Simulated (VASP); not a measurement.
# SiC (P1) in VASP: single point with PBE

Aim: the single point of SiC with PBE.

Program: VASP 6.6.1. These are calculated values, not measurements. Logs are shortened: lines on timing, memory, paths and dates and some standing lists are left out, and cuts for length are marked.

## 1. The cell of the first run

The typed cell holds 8 atoms: a = 3.076 Å, b = 3.076 Å, c = 10.071 Å, α = 90.00°, β = 90.00°, γ = 120.00°.

## 2. Single point, PBE

The input, INCAR:

```
SYSTEM = SiC
ALGO = Normal
EDIFF = 1E-6
ENCUT = 520
GGA = PE
GGA_COMPAT = .False.
ISIF = 2
ISMEAR = 1
LASPH = .True.
LCHARG = .True.
LELF = .True.
LREAL = .False.
LVHAR = .True.
LWAVE = .False.
NBANDS = 26
NELM = 120
PREC = Accurate
SIGMA = 0.01
```

The input, KPOINTS:

```
k-points
0
Gamma
  2 2 1
  0 0 0
```

The input, POSCAR:

```
SiC
1.0
    3.0756900000      0.0000000000      0.0000000000
   -1.5378500000      2.6636300000      0.0000000000
    0.0000000000      0.0000000000     10.0706500000
Si C
4 4
Direct
    0.6275306810      0.4488986834      0.9329186299
    0.3692774305      0.8306375135      0.4339777472
    0.0602652220      0.1686225189      0.6836341249
    0.0507201835      0.1010316748      0.1836332312
    0.7385065924      0.4872805157      0.7373634274
    0.3704773404      0.7948307385      0.2451915219
    0.0668547395      0.1756422626      0.4945155477
   -0.0587548575      0.1200027782     -0.0078643384
```

Potentials or basis: VASP PAW PBE potentials, release 64 (Si, C).

The run is started by

```
$ cat potpaw_PBE.64/Si/POTCAR potpaw_PBE.64/C/POTCAR > POTCAR
$ mpirun -np 1 vasp_std > vasp.out
```

OUTCAR:

```text
SYSTEM = SiC
   EDIFF = 1E-6
   ENCUT = 520
   GGA = PE
   ISIF = 2
   ISMEAR = 1
   LASPH = .True.
   LREAL = .False.
   NELM = 120
   PREC = Accurate

 ion  position               nearest neighbor table
   1  0.628  0.449  0.933-   8 1.81   8 1.89   8 1.92   5 1.99   3 2.93   4 2.96   4 3.08
   2  0.369  0.831  0.434-   7 1.83   7 1.85   6 1.90   7 1.96   4 2.97   3 3.05   3 3.07   4 3.11
                             3 3.12
   3  0.060  0.169  0.684-   5 1.79   5 1.89   5 1.89   7 1.90   1 2.93   2 3.05   2 3.07   2 3.12

   4  0.051  0.101  0.184-   6 1.78   6 1.92   6 1.95   8 1.96   1 2.96   2 2.97   1 3.08   2 3.11

   5  0.739  0.487  0.737-   3 1.79   3 1.89   3 1.89   1 1.99
   6  0.370  0.795  0.245-   4 1.78   2 1.90   4 1.92   4 1.95
   7  0.067  0.176  0.495-   2 1.83   2 1.85   3 1.90   2 1.96
   8  0.941  0.120  0.992-   1 1.81   1 1.89   1 1.92   4 1.96

  LATTYP: Found a hexagonal cell.
 ALAT       =     3.0756900000
 C/A-ratio  =     3.2742734151

  Lattice vectors:

 A1 = (   3.0756900000,   0.0000000000,   0.0000000000)
 A2 = (  -1.5378500000,   2.6636300000,   0.0000000000)
 A3 = (   0.0000000000,   0.0000000000,  10.0706500000)

Analysis of symmetry for initial positions (statically):
=====================================================================
 Subroutine PRICEL returns:
 Original cell was already a primitive cell.

 Routine SETGRP: Setting up the symmetry group for a
 hexagonal supercell.

 Subroutine GETGRP returns: Found  1 space group operations
 (whereof  1 operations were pure point group operations)
 out of a pool of 24 trial point group operations.

The static configuration has the point symmetry C_1 .

Analysis of symmetry for dynamics (positions and initial velocities):
=====================================================================
 Subroutine PRICEL returns:
 Original cell was already a primitive cell.

 Routine SETGRP: Setting up the symmetry group for a
 hexagonal supercell.

 Subroutine GETGRP returns: Found  1 space group operations
 (whereof  1 operations were pure point group operations)
 out of a pool of 24 trial point group operations.

The dynamic configuration has the point symmetry C_1 .

 Subroutine INISYM returns: Found  1 space group operations
 (whereof  1 operations are pure point group operations),
 and found     1 'primitive' translations

----------------------------------------------------------------------------------------

                                     Primitive cell

  volume of cell :      82.5038

  direct lattice vectors                    reciprocal lattice vectors
     3.075690000  0.000000000  0.000000000     0.325130296  0.187714369  0.000000000
    -1.537850000  2.663630000  0.000000000     0.000000000  0.375427518  0.000000000
     0.000000000  0.000000000 10.070650000     0.000000000  0.000000000  0.099298456

  length of vectors
     3.075690000  3.075696246 10.070650000     0.375428281  0.375427518  0.099298456

  position of ions in fractional coordinates (direct lattice)
     0.627530681  0.448898683  0.932918630
     0.369277430  0.830637514  0.433977747
     0.060265222  0.168622519  0.683634125
     0.050720183  0.101031675  0.183633231
     0.738506592  0.487280516  0.737363427
     0.370477340  0.794830738  0.245191522
     0.066854740  0.175642263  0.494515548
     0.941245143  0.120002778  0.992135662

  ion indices of the primitive-cell ions
   primitive index   ion index
                 1           1
                 2           2
                 3           3
                 4           4
                 5           5
                 6           6
                 7           7
                 8           8

----------------------------------------------------------------------------------------

 KPOINTS: k-points

Automatic generation of k-mesh.
 Grid dimensions read from file:
 generate k-points for:    2    2    1

 Generating k-lattice:

  Cartesian coordinates                     Fractional coordinates (reciprocal lattice)
     0.162565148  0.093857185  0.000000000     0.500000000  0.000000000  0.000000000
     0.000000000  0.187713759  0.000000000     0.000000000  0.500000000  0.000000000
     0.000000000  0.000000000  0.099298456     0.000000000  0.000000000  1.000000000

  Length of vectors
     0.187714140  0.187713759  0.099298456

  Shift w.r.t. Gamma in fractional coordinates (k-lattice)
     0.000000000  0.000000000  0.000000000

 Subroutine IBZKPT returns following result:
 ===========================================

 Found      4 irreducible k-points:

 Following reciprocal coordinates:
            Coordinates               Weight
  0.000000  0.000000  0.000000      1.000000
  0.500000 -0.000000  0.000000      1.000000
  0.000000  0.500000  0.000000      1.000000
  0.500000  0.500000  0.000000      1.000000
   k-points           NKPTS =      4   k-points in BZ     NKDIM =      4   number of bands    NBANDS=     26
   number of dos      NEDOS =    301   number of ions     NIONS =      8
   total plane-waves  NPLWV =  46080
   dimension x,y,z NGX =    24 NGY =   24 NGZ =   80
   dimension x,y,z NGXF=    48 NGYF=   48 NGZF=  160
   ions per type =               4   4
   NGX,Y,Z   is equivalent  to a cutoff of  12.97, 12.97, 13.21 a.u.
   NGXF,Y,Z  is equivalent  to a cutoff of  25.94, 25.94, 26.41 a.u.
 SYSTEM =  SiC
   PREC   = accura    normal or accurate (medium, high low for compatibility)
   ISTART =      0    job   : 0-new  1-cont  2-samecut
   ICHARG =      2    charge: 1-file 2-atom 10-const
   ISPIN  =      1    spin polarized calculation?
   LNONCOLLINEAR =      F non collinear calculations
   LSORBIT =      F    spin-orbit coupling
   LASPH  =      T    aspherical Exc in radial PAW
   ENCUT  =  520.0 eV  38.22 Ry    6.18 a.u.   5.72  5.72 18.72*2*pi/ulx,y,z
   NELM   =    120;   NELMIN=  2; NELMDL= -5     # of ELM steps
   EDIFF  = 0.1E-05   stopping-criterion for ELM
   LREAL  =      F    real-space projection
   EDIFFG = 0.1E-04   stopping-criterion for IOM
   NSW    =      0    number of steps for IOM
   IBRION =     -1    ionic relax: 0-MD 1-quasi-New 2-CG
   NFREE  =      0    steps in history (QN), initial steepest desc. (CG)
   ISIF   =      2    stress and relaxation
   ISYM   =      2    0-nonsym 1-usesym 2-fastsym
   POTIM  = 0.5000    time-step for ionic-motion
   TEBEG  =    0.0;   TEEND  =   0.0 temperature during run
   PSTRESS=    0.0 pullay stress
   NELECT =      32.0000    total number of electrons
   NUPDOWN=      -1.0000    fix difference up-down
   EMIN   =  10.00;   EMAX   =-10.00  energy-range for DOS
   EFERMI =   0.00;   METHOD = LEGACY
   ISMEAR =     1;   SIGMA  =   0.01  broadening in eV -4-tet -1-fermi 0-gaus
   EFERMI_NEDOS =   21; number of points for ismear=-14 and -15
   IALGO  =     38    algorithm
   IMIX   =      4    mixing-type and parameters
     AMIX     =   0.40;   BMIX     =  1.00
     AMIX_MAG =   1.60;   BMIX_MAG =  1.00
  volume/ion in A,a.u.               =      10.31        69.60
  Fermi-wavevector in a.u.,A,eV,Ry     =   1.193897  2.256138 19.393607  1.425390
  Thomas-Fermi vector in A             =   2.329900
   LORBIT       =      0    0 simple, 1 ext, 2 COOP (PROOUT), +10 PAW based schemes
   GGA     = PE    functional components
   LHFCALC =     F    Hartree Fock is set to
   AEXX    =    0.0000 exact exchange contribution
   IVDW    =     0    specifies the selected vdW correction
   LEPSILON=     F    determine dielectric tensor
   LRPA    =     F    only Hartree local field effects (RPA)
 non-spin polarized calculation
 Methfessel and Paxton  Order N= 1 SIGMA  =   0.01
  energy-cutoff  :      520.00
  volume of cell :       82.50
 maximum number of plane-waves:      2248
 NGX is ok and might be reduce to    24

 number of electron      32.0000000 magnetization

 Free energy of the ion-electron system (eV)
  ---------------------------------------------------
  ext. energy  EPLUGINS =         0.00000000
  ---------------------------------------------------
  free energy    TOTEN  =       -54.48607864 eV

  energy without entropy =      -54.48622359  energy(sigma->0) =      -54.48612696

 E-fermi :   8.8067     XC(G=0): -11.3032

 val. band max:        8.7982350918   @ k =   0.0000   0.0000   0.0000
 cond. band min:      10.2457770895   @ k =   0.5000  -0.0000   0.0000
 fundamental gap:      1.4475419977
 Fermi energy:         8.8066539140

 k-point     1 :       0.0000    0.0000    0.0000
  band No.  band energies     occupation
      1      -7.1502      2.00000
      2      -5.9530      2.00000
      3      -5.9406      2.00000
      4      -3.5671      2.00000
      5      -0.1609      2.00000
      6       4.1255      2.00000
[... 18 lines left out ...]
     25      15.7020      0.00000
     26      15.9693      0.00000

 k-point     2 :       0.5000   -0.0000    0.0000
  band No.  band energies     occupation
      1      -3.6983      2.00000
      2      -3.2824      2.00000
      3      -2.7376      2.00000
      4      -2.0406      2.00000
      5      -0.2609      2.00000
      6       0.0422      2.00000
[... 18 lines left out ...]
     25      17.1654      0.00000
     26      18.1816      0.00000

 k-point     3 :       0.0000    0.5000    0.0000
  band No.  band energies     occupation
      1      -3.7049      2.00000
      2      -3.1671      2.00000
      3      -2.8666      2.00000
      4      -2.0939      2.00000
      5      -0.1630      2.00000
      6       0.0434      2.00000
[... 18 lines left out ...]
     25      17.0316      0.00000
     26      18.0317      0.00000

 k-point     4 :       0.5000    0.5000    0.0000
  band No.  band energies     occupation
      1      -3.5459      2.00000
      2      -3.0131      2.00000
      3      -2.8195      2.00000
      4      -2.1905      2.00000
      5      -0.4853      2.00000
      6      -0.0350      2.00000
[... 18 lines left out ...]
     25      17.1469      0.00000
     26      18.1109      0.00000

------------------------ aborting loop because EDIFF is reached ----------------------------------------

  FORCE on cell =-STRESS in cart. coord.  units (eV):
  Direction    XX          YY          ZZ          XY          YZ          ZX
  --------------------------------------------------------------------------------------
  -------------------------------------------------------------------------------------
  Total        7.6972357      6.8289321     -2.1386378     -2.4460354     -0.7054529      0.2798645
  in kB      149.4759793    132.6140121    -41.5311399    -47.5006285    -13.6994974      5.4348109
  external PRESSURE =      80.1862838 kB  Pullay stress =       0.0000000 kB

 VOLUME and BASIS-vectors are now :
 -----------------------------------------------------------------------------
  energy-cutoff  :      520.00
  volume of cell :       82.50
      direct lattice vectors                 reciprocal lattice vectors
     3.075690000  0.000000000  0.000000000     0.325130296  0.187714369  0.000000000
    -1.537850000  2.663630000  0.000000000     0.000000000  0.375427518  0.000000000
     0.000000000  0.000000000 10.070650000     0.000000000  0.000000000  0.099298456

 POSITION                                       TOTAL-FORCE (eV/Angst)
 -----------------------------------------------------------------------------------
      1.23975      1.19570      9.39510        -0.481415      0.715313     -0.749485
     -0.14161      2.21251      4.37044         1.519887      0.157893      0.084989
     -0.07396      0.44915      6.88464         1.283585     -0.937121     -0.763666
      0.00063      0.26911      1.84931        -2.915792      1.563448     -0.153545
      1.52205      1.29794      7.42573        -1.877464      0.644654      1.418693
     -0.08286      2.11713      2.46924         1.762872     -1.188881     -0.305153
     -0.06449      0.46785      4.98009        -1.444703     -0.447625     -0.046016
      2.71043      0.31964      9.99145         2.153029     -0.507682      0.514184
 -----------------------------------------------------------------------------------
    total drift:                                0.000084      0.000041      0.000020

  FREE ENERGIE OF THE ION-ELECTRON SYSTEM (eV)
  ---------------------------------------------------
  free  energy   TOTEN  =       -54.4860786397 eV

  energy  without entropy=      -54.4862235874  energy(sigma->0) =      -54.48612696
```

Wall time 17 s (1 thread of Intel Xeon 8481C, shared host); peak memory 0.19 GiB.

What came out:

```
Free energy            : -54.4861 eV
Pressure               : 8.0 GPa
Largest force          : 3.312 eV/Å
Band gap on the k mesh : 1.45 eV (least direct gap 3.08 eV)
```

Forces on the atoms (eV/Å):
```
Si  -0.481  0.715 -0.749
Si   1.520  0.158  0.085
Si   1.284 -0.937 -0.764
Si  -2.916  1.563 -0.154
C   -1.877  0.645  1.419
C    1.763 -1.189 -0.305
C   -1.445 -0.448 -0.046
C    2.153 -0.508  0.514
```

Stress tensor (GPa, compression positive):
```
14.95 -4.75  0.54
-4.75 13.26 -1.37
 0.54 -1.37 -4.15
```

Levels at points of the mesh, in eV from the valence-band top:
```csv
k point,band 13,band 14,band 15,band 16,band 17,band 18,band 19,band 20
"(0.00, 0.00, 0.00)",-0.75,-0.57,-0.08,0.00,4.60,5.16,5.45,5.78
"(0.50, 0.00, 0.00)",-2.88,-2.36,-1.71,-1.64,1.45,1.81,3.63,4.03
"(0.00, 0.50, 0.00)",-2.87,-2.34,-1.69,-1.57,1.74,1.89,3.47,4.00
"(0.50, 0.50, 0.00)",-2.65,-2.40,-1.76,-1.39,1.72,1.91,3.65,3.97
```

Caveat: the k points lie up to 1.18 Å⁻¹ apart, too coarse for converged energies, forces and pressures; forces of over 1 eV/Å act on the atoms, so gaps and moduli don't describe the material at rest. A k mesh can miss the band edges.
